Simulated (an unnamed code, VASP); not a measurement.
# Zr: VASP beside the unnamed code

```
Zr
1.0
    -1.74754    2.12679    1.55760
     2.12679   -1.74754    1.55760
     3.52553    3.52553   -0.86300
Zr
2
Direct
  0.04152 0.95848 0.00000
  0.70848 0.29152 0.50000
```

Alike in both runs: task single point; functional revPBE; k mesh 13 × 13 × 7; occupations fermi-dirac, width 0.1 eV; no spin polarisation.

|  | VASP | unnamed code |
| --- | --- | --- |
| version | VASP 6.6.1 | unnamed code |
| potentials or method | VASP PAW PBE potentials, release 64 (Zr_sv) | plane waves (420 eV) with PAW, scalar-relativistic |
| plane-wave cutoff (eV) | 520 | 420 |
| valence electrons in the cell | 24 | 24 |

The unnamed code gave:

```
pressure (GPa)                                                : 8.6
traceless stress, the component that is largest in VASP (GPa) : 0.42
```

Estimate VASP's values.

pressure (GPa): 8.6; traceless stress, the component that is largest in VASP (GPa): 0.41.

VASP's potentials were made for PBE, not for revPBE. With one functional, cell and mesh, what is left measures potentials, basis and numerics.
